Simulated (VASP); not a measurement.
A run of VASP 6.6.1:

The input POSCAR:

```
AlCu3
1.0
    0.0000000000      2.8906715101      2.8906715101
    2.8906715101      0.0000000000      2.8906715101
    2.8906715101      2.8906715101      0.0000000000
Al Cu
1 3
Direct
    0.0000000000      0.0000000000      0.0000000000
    0.5000000000      0.5000000000      0.5000000000
    0.2500000000      0.2500000000      0.2500000000
    0.7500000000      0.7500000000      0.7500000000
```

File INCAR.step1:

```
SYSTEM = AlCu3
ALGO     = Normal         ! electronic algorithm
EDIFF    = 1E-4           ! SCF threshold, eV
ENCUT    = 520            ! plane-wave cutoff, eV
GGA      = PE             ! functional
ISMEAR   = 0              ! smearing method
LASPH    = .True.         ! aspherical terms in the spheres
LCHARG   = .False.        ! write CHGCAR
LREAL    = .False.        ! projectors in reciprocal space
LWAVE    = .True.         ! write WAVECAR
NBANDS   = 26             ! bands
NELM     = 100            ! most SCF steps
PREC     = Accurate       ! precision mode
SIGMA    = 0.1            ! smearing width, eV
```

File INCAR.step2:

```
SYSTEM = AlCu3
ALGO     = Normal         ! electronic algorithm
EDIFF    = 1E-7           ! SCF threshold, eV
ENCUT    = 520            ! plane-wave cutoff, eV
ISIF     = 2              ! what is computed and relaxed
ISMEAR   = 0              ! smearing method
ISTART   = 1            
LASPH    = .True.         ! aspherical terms in the spheres
LCHARG   = .False.        ! write CHGCAR
LMIXTAU  = .True.       
LREAL    = .False.        ! projectors in reciprocal space
LWAVE    = .False.        ! write WAVECAR
METAGGA  = R2SCAN         ! meta-GGA
NBANDS   = 26             ! bands
NELM     = 100            ! most SCF steps
PREC     = Accurate       ! precision mode
SIGMA    = 0.1            ! smearing width, eV
```

The input KPOINTS:

```
k-points
0
Gamma
  12 12 12
  0 0 0
```

Potentials or basis: VASP PAW PBE potentials, release 64 (Al, Cu).

The run is started by

```console
$ cat potpaw_PBE.64/Al/POTCAR potpaw_PBE.64/Cu/POTCAR > POTCAR
$ cp INCAR.step1 INCAR
$ mpirun -np 1 vasp_std > vasp.out
$ cp INCAR.step2 INCAR
$ mpirun -np 1 vasp_std > vasp.out
```

Hardware: 1 thread of AMD EPYC 9R45 96-Core Processor (Zen 5) (shared host).

Q: Estimate the wall time of this run.

A: Wall time 4.5 min on 1 thread of AMD EPYC 9R45 96-Core Processor (Zen 5), on a shared host, peak memory 0.19 GiB. Counts: k points 72.
